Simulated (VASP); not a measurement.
# CdS (F-43m) in VASP: further runs

The runs below take CdS through elastic constants, with LDA.

Everything below comes from runs of VASP 6.6.1. Logs are shortened: lines on timing, memory, paths and dates and some standing lists are left out, and cuts for length are marked.

### Step 1. The cell of the first run

Symmetry: F-43m, No. 216, cubic system. Conventional cell: a = 5.757 Å, b = 5.757 Å, c = 5.757 Å, α = 90.00°, β = 90.00°, γ = 90.00°. Cd (site symmetry -43m) has 4 S at 2.49 Å within 3.3 Å. Within 3.3 Å of S (site symmetry -43m) lie 4 Cd at 2.49 Å.

### Step 2. Elastic constants, LDA

INCAR

```
ALGO = Normal
EDIFF = 1E-8
ENCUT = 600
IBRION = 6
ISIF = 3
ISMEAR = 0
LASPH = True
LCHARG = False
LREAL = False
LWAVE = False
NBANDS = 16
NELM = 100
NFREE = 2
NSW = 1
POTIM = 0.015
PREC = Accurate
SIGMA = 0.01
```

KPOINTS

```
k-points
0
Gamma
  8 8 8
```

POSCAR

```
CdS
1.0
    0.0000000000      2.8782620995      2.8782620995
    2.8782620995      0.0000000000      2.8782620995
    2.8782620995      2.8782620995      0.0000000000
Cd S
1 1
Direct
    0.0000000000      0.0000000000      0.0000000000
    0.7500000000      0.7500000000      0.7500000000
```

Potentials or basis: VASP PAW LDA potentials, release 64 (Cd, S).

Run with:

```console
cat potpaw_LDA.64/Cd/POTCAR potpaw_LDA.64/S/POTCAR > POTCAR
mpirun -np 1 vasp_std > vasp.out
```

OUTCAR:

```text
EDIFF = 1E-8
   ENCUT = 600
   IBRION = 6
   ISIF = 3
   ISMEAR = 0
   LASPH = True
   LREAL = False
   NELM = 100
   NFREE = 2
   NSW = 1
   POTIM = 0.015
   PREC = Accurate

 ion  position               nearest neighbor table
   1  0.000  0.000  0.000-   2 2.49   2 2.49   2 2.49   2 2.49
   2  0.750  0.750  0.750-   1 2.49   1 2.49   1 2.49   1 2.49

  LATTYP: Found a face centered cubic cell.
 ALAT       =     5.7565241990

  Lattice vectors:

 A1 = (   0.0000000000,   2.8782620995,   2.8782620995)
 A2 = (   2.8782620995,   0.0000000000,   2.8782620995)
 A3 = (   2.8782620995,   2.8782620995,   0.0000000000)

Analysis of symmetry for initial positions (statically):
=====================================================================
 Subroutine PRICEL returns:
 Original cell was already a primitive cell.

 Routine SETGRP: Setting up the symmetry group for a
 face centered cubic supercell.

 Subroutine GETGRP returns: Found 24 space group operations
 (whereof 24 operations were pure point group operations)
 out of a pool of 48 trial point group operations.

The static configuration has the point symmetry T_d .

Analysis of symmetry for dynamics (positions and initial velocities):
=====================================================================
 Subroutine PRICEL returns:
 Original cell was already a primitive cell.

 Routine SETGRP: Setting up the symmetry group for a
 face centered cubic supercell.

 Subroutine GETGRP returns: Found 24 space group operations
 (whereof 24 operations were pure point group operations)
 out of a pool of 48 trial point group operations.

The dynamic configuration has the point symmetry T_d .

 Subroutine INISYM returns: Found 24 space group operations
 (whereof 24 operations are pure point group operations),
 and found     1 'primitive' translations

----------------------------------------------------------------------------------------

                                     Primitive cell

  volume of cell :      47.6893

  direct lattice vectors                    reciprocal lattice vectors
     0.000000000  2.878262100  2.878262100    -0.173715938  0.173715938  0.173715938
     2.878262100  0.000000000  2.878262100     0.173715938 -0.173715938  0.173715938
     2.878262100  2.878262100  0.000000000     0.173715938  0.173715938 -0.173715938

  length of vectors
     4.070477297  4.070477297  4.070477297     0.300884830  0.300884830  0.300884830

  position of ions in fractional coordinates (direct lattice)
     0.000000000  0.000000000  0.000000000
     0.750000000  0.750000000  0.750000000

  ion indices of the primitive-cell ions
   primitive index   ion index
                 1           1
                 2           2

----------------------------------------------------------------------------------------

 KPOINTS: k-points

Automatic generation of k-mesh.
 Grid dimensions read from file:
 generate k-points for:    8    8    8

 Generating k-lattice:

  Cartesian coordinates                     Fractional coordinates (reciprocal lattice)
    -0.021714492  0.021714492  0.021714492     0.125000000  0.000000000  0.000000000
     0.021714492 -0.021714492  0.021714492     0.000000000  0.125000000  0.000000000
     0.021714492  0.021714492 -0.021714492     0.000000000  0.000000000  0.125000000

  Length of vectors
     0.037610604  0.037610604  0.037610604
[... 102 lines left out ...]
  free energy    TOTEN  =        -7.40660922 eV

  energy without entropy =       -7.40660922  energy(sigma->0) =       -7.40660922

------------------------ aborting loop because EDIFF is reached ----------------------------------------

  FORCE on cell =-STRESS in cart. coord.  units (eV):
  Direction    XX          YY          ZZ          XY          YZ          ZX
  --------------------------------------------------------------------------------------
  -------------------------------------------------------------------------------------
  Total        0.1551420      0.1551420      0.1551420     -0.0000000      0.0000000      0.0000000
  in kB        5.2121742      5.2121742      5.2121742     -0.0000000      0.0000000      0.0000000
  external PRESSURE =       5.2121742 kB  Pullay stress =       0.0000000 kB
[... 89 lines left out ...]
  FREE ENERGIE OF THE ION-ELECTRON SYSTEM (eV)
  ---------------------------------------------------
  free  energy   TOTEN  =        -7.4014647470 eV

  energy  without entropy=       -7.4014647470  energy(sigma->0) =       -7.40146475

[... ionic steps 4 to 14 ...]

--------------------------------------- Ionic step       15  -------------------------------------------

 number of electron      18.0000000 magnetization

------------------------ aborting loop because EDIFF is reached ----------------------------------------
[... 67 lines left out ...]
--------------------------------------- Ionic step       17  -------------------------------------------

 number of electron      18.0000002 magnetization

 Free energy of the ion-electron system (eV)
  ---------------------------------------------------
  ext. energy  EPLUGINS =         0.00000000
  ---------------------------------------------------
  free energy    TOTEN  =        -7.40597143 eV

  energy without entropy =       -7.40597143  energy(sigma->0) =       -7.40597143

 E-fermi :   1.6004     XC(G=0):  -9.7670

 val. band max:        1.4867863655   @ k =   0.0000   0.0000   0.0000
 cond. band min:       2.4608569277   @ k =   0.0000   0.0000   0.0000
 fundamental gap:      0.9740705622
 Fermi energy:         1.6004251285

 k-point     1 :       0.0000    0.0000    0.0000
  band No.  band energies     occupation
      1     -11.1278      2.00000
      2      -6.4678      2.00000
      3      -6.4554      2.00000
      4      -6.4432      2.00000
      5      -5.9150      2.00000
      6      -5.9148      2.00000
[... 433 lines left out ...]
      3      -6.2377      2.00000
      4      -5.9478      2.00000
      5      -5.8851      2.00000
      6      -5.3607      2.00000
[... 8 lines left out ...]
     15      13.7164      0.00000
     16      14.6815      0.00000

 [... further k-points ...]

------------------------ aborting loop because EDIFF is reached ----------------------------------------

  FORCE on cell =-STRESS in cart. coord.  units (eV):
  Direction    XX          YY          ZZ          XY          YZ          ZX
  --------------------------------------------------------------------------------------
  -------------------------------------------------------------------------------------
  Total        0.1550038      0.1574964      0.1574964      0.0000000     -0.1140666      0.0000000
  in kB        5.2075315      5.2912728      5.2912728      0.0000000     -3.8321976      0.0000000
  external PRESSURE =       5.2633590 kB  Pullay stress =       0.0000000 kB
[... 17 lines left out ...]
  FREE ENERGIE OF THE ION-ELECTRON SYSTEM (eV)
  ---------------------------------------------------
  free  energy   TOTEN  =        -7.4059714290 eV

  energy  without entropy=       -7.4059714290  energy(sigma->0) =       -7.40597143

 INTERNAL STRAIN TENSORS FROM STRAINED CELLS
 ============================================

 INTERNAL STRAIN TENSOR FOR ION    1 for displacements in x,y,z  (eV/Angst):
          X           Y           Z          XY          YZ          ZX
  --------------------------------------------------------------------------------
  x    -0.00000     0.00000     0.00000     0.00000    -7.60665     0.00000
  y     0.00000     0.00000     0.00000    -0.00000     0.00000    -7.60633
  z     0.00000     0.00000    -0.00000    -7.60684    -0.00000     0.00000

 INTERNAL STRAIN TENSORS FROM DISPLACED ATOMS
 ============================================

 INTERNAL STRAIN TENSOR FOR ION    1 for displacements in x,y,z  (eV/Angst):
          X           Y           Z          XY          YZ          ZX
  --------------------------------------------------------------------------------
  x    -0.00000     0.00000     0.00000     0.00000    -7.60598     0.00000
  y    -0.00000    -0.00000    -0.00000     0.00000     0.00000    -7.60598
  z     0.00000     0.00000    -0.00000    -7.60598     0.00000     0.00000

 INTERNAL STRAIN TENSOR FOR ION    2 for displacements in x,y,z  (eV/Angst):
          X           Y           Z          XY          YZ          ZX
  --------------------------------------------------------------------------------
  x     0.00000    -0.00000    -0.00000     0.00000     7.60158     0.00000
  y     0.00000     0.00000    -0.00000     0.00000     0.00000     7.60158
  z    -0.00000     0.00000     0.00000     7.60158     0.00000     0.00000

 Eigenvectors and eigenvalues of the dynamical matrix
 ----------------------------------------------------

   1 f  =    7.455002 THz    46.841161 2PiTHz  248.672108 cm-1    30.831398 meV
             X         Y         Z           dx          dy          dz
      0.000000  0.000000  0.000000     0.000000    0.471346    0.000000
      4.317393  4.317393  4.317393     0.000000   -0.881948    0.000000
[... 21 lines left out ...]
   6 f/i=    0.001990 THz     0.012503 2PiTHz    0.066377 cm-1     0.008230 meV
             X         Y         Z           dx          dy          dz
      0.000000  0.000000  0.000000     0.000000    0.000000    0.881948
      4.317393  4.317393  4.317393     0.000000    0.000000    0.471346

--------------------------------------------------------------------------------------------------------

 ELASTIC MODULI CONTR FROM IONIC RELAXATION (kBar)
 Direction    XX          YY          ZZ          XY          YZ          ZX
 --------------------------------------------------------------------------------
 XX          -0.0000      0.0000      0.0000      0.0000     -0.0000     -0.0000
 YY           0.0000     -0.0000     -0.0000      0.0000      0.0000     -0.0000
 ZZ           0.0000     -0.0000     -0.0000     -0.0000      0.0000      0.0000
 XY           0.0000      0.0000     -0.0000   -342.2512     -0.0000      0.0000
 YZ          -0.0000      0.0000      0.0000     -0.0000   -342.2512     -0.0000
 ZX          -0.0000     -0.0000      0.0000      0.0000     -0.0000   -342.2512
 --------------------------------------------------------------------------------

 TOTAL ELASTIC MODULI (kBar)
 Direction    XX          YY          ZZ          XY          YZ          ZX
 --------------------------------------------------------------------------------
 XX         829.0537    632.2691    632.2691     -0.0000      0.0000     -0.0000
 YY         632.2691    829.0537    632.2691     -0.0000      0.0000      0.0000
 ZZ         632.2691    632.2691    829.0537      0.0000     -0.0000     -0.0000
 XY          -0.0000     -0.0000      0.0000    272.2209     -0.0000      0.0000
 YZ           0.0000      0.0000     -0.0000     -0.0000    272.2209     -0.0000
 ZX          -0.0000      0.0000     -0.0000      0.0000     -0.0000    272.2209
 --------------------------------------------------------------------------------
```

It took 19 min on 1 thread of AMD EPYC 9755, shared host; peak memory 0.32 GiB.

What came out:

| Quantity | Value |
| --- | --- |
| Elastic constants C11, C12, C44 | 83, 63, 27 GPa |
| Voigt bulk modulus | 70 GPa |
| Highest phonon frequency at Γ, LO-TO splitting left out | 249 cm⁻¹ |

Phonon frequencies in cm⁻¹ (negative: imaginary):
```
              q point        frequencies
(0.000, 0.000, 0.000)  0 0 0 249 249 249
```

Elastic tensor in Voigt notation (GPa, in the Cartesian axes of the cell as first typed):
```
83 63 63  0  0  0
63 83 63  0  0  0
63 63 83  0  0  0
 0  0  0 27  0  0
 0  0  0  0 27  0
 0  0  0  0  0 27
```

Clamped-ion elastic tensor (GPa):
```
83 63 63  0  0  0
63 83 63  0  0  0
63 63 83  0  0  0
 0  0  0 61  0  0
 0  0  0  0 61  0
 0  0  0  0  0 61
```

[end of part 1 of 2]
